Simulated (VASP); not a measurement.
Wanted: the native input for a VASP 6.6.1 run.

* Task: single point
* Functional: PBE
* Potentials or basis: VASP PAW PBE potentials, release 64 (Cd, Te)
* Cutoff: 520 eV
* k mesh: 6 × 6 × 6
* Occupations: gaussian, width 0.05 eV
* Spin: no spin polarisation
* Dipole correction: no
* Further INCAR settings: ALGO = Normal; EDIFF = 1e-06; NBANDS = 16

The structure of CdTe lies in POSCAR:

```
CdTe
1.0
    0.0160250000      3.2050000000      3.2050000000
    3.2050000000      0.0160250000      3.2050000000
    3.2210250000      3.2210250000      0.0000000000
Cd Te
1 1
Direct
    0.0000000000      0.0000000000      0.0000000000
    0.2500000000      0.2500000000      0.2500000000
```

One way to write it, as run:

INCAR

```
ALGO     = Normal         # electronic algorithm
EDIFF    = 1E-6           # SCF threshold, eV
ENCUT    = 520            # plane-wave cutoff, eV
GGA      = PE             # functional
ISIF     = 2              # what is computed and relaxed
ISMEAR   = 0              # smearing method
LASPH    = T              # aspherical terms in the spheres
LCHARG   = F              # write CHGCAR
LREAL    = F              # projectors in reciprocal space
LWAVE    = F              # write WAVECAR
NBANDS   = 16             # bands
NELM     = 80             # most SCF steps
PREC     = Accurate       # precision mode
SIGMA    = 0.05           # smearing width, eV
```

KPOINTS

```
k-points
0
Gamma
  6 6 6
```

Potentials or basis: VASP PAW PBE potentials, release 64 (Cd, Te).

Command:

```sh
$ cat potpaw_PBE.64/Cd/POTCAR potpaw_PBE.64/Te/POTCAR > POTCAR
$ mpirun -np 1 vasp_std > vasp.out
```

Results of the run:

| Item | Value |
| --- | --- |
| Pressure | 4.4 GPa |
| Largest force | 0.080 eV/Å |
| Band gap on the k mesh | 0.85 eV, direct |

Caveat: spin-orbit coupling is left out, which moves the levels of the heavy elements.

Run time: 50 s on 1 thread of Intel(R) Xeon(R) Platinum 8375C CPU @ 2.90GHz (Ice Lake), with other jobs on the host, peak memory 0.23 GiB.
